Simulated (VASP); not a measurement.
# TaH: single point with PBE

The system is TaH.

```
Ta H
1.0
     3.34753    0.00000    0.00000
     0.00000    3.34753    0.00000
     0.00000    0.00000    4.22990
Ta H
2 2
Direct
  0.00000 0.50000 0.23510
  0.50000 0.00000 0.76490
  0.00000 0.00000 0.00000
  0.50000 0.50000 0.00000
```

```json
{
 "Program": "VASP 6.6.1",
 "Task": "single point",
 "Functional": "PBE",
 "Potentials or basis": "VASP PAW PBE potentials, release 64 (Ta_pv, H)",
 "Cutoff": "500 eV",
 "k mesh": "6 × 6 × 4",
 "Occupations": "gaussian, width 0.1 eV",
 "Spin": "no spin polarisation",
 "Dipole correction": "no",
 "Further INCAR settings": "ALGO = Normal; EDIFF = 1e-06; NBANDS = 20"
}
```

```
Pressure               : -13.6 GPa
Largest force          : 2.445 eV/Å
Band gap on the k mesh : zero (bands 12 and 13 overlap by 0.55 eV)
```

Forces on the atoms (eV/Å):
```
Ta   0.000  0.000  2.445
Ta   0.000  0.000 -2.445
H    0.000  0.000  0.000
H    0.000  0.000  0.000
```

Stress tensor (GPa, compression positive):
```
-10.05   0.00   0.00
  0.00 -10.05   0.00
  0.00   0.00 -20.66
```

Levels at points of the mesh, in eV from the Fermi level:
```csv
k point,band 9,band 10,band 11,band 12,band 13,band 14,band 15,band 16
"(0.00, 0.00, 0.00)",-3.66,-0.53,-0.53,-0.21,0.45,1.46,3.17,4.07
"(0.50, 0.00, 0.00)",-1.71,-1.71,-0.79,-0.79,0.35,0.35,2.08,2.08
"(0.50, 0.50, 0.00)",-3.96,-3.96,-0.39,-0.39,3.66,3.66,3.73,3.73
"(0.00, 0.00, 0.50)",-4.71,-1.25,0.30,0.30,0.55,1.29,1.46,1.46
"(0.50, 0.00, 0.50)",-1.17,-1.17,-0.90,-0.90,0.49,0.49,3.46,3.46
"(0.50, 0.50, 0.50)",-2.42,-2.42,-0.96,-0.96,1.71,1.71,3.68,3.68
```

Run time: 15 s on 1 thread of Intel(R) Xeon(R) Processor (Emerald Rapids) (shared host), peak memory 0.16 GiB.

Caveat: the k points lie up to 0.37 Å⁻¹ apart, too coarse for converged energies and pressures of a metal; spin-orbit coupling is left out, which moves the levels of the heavy elements; forces of over 1 eV/Å act on the atoms, so gaps and moduli don't describe the material at rest.
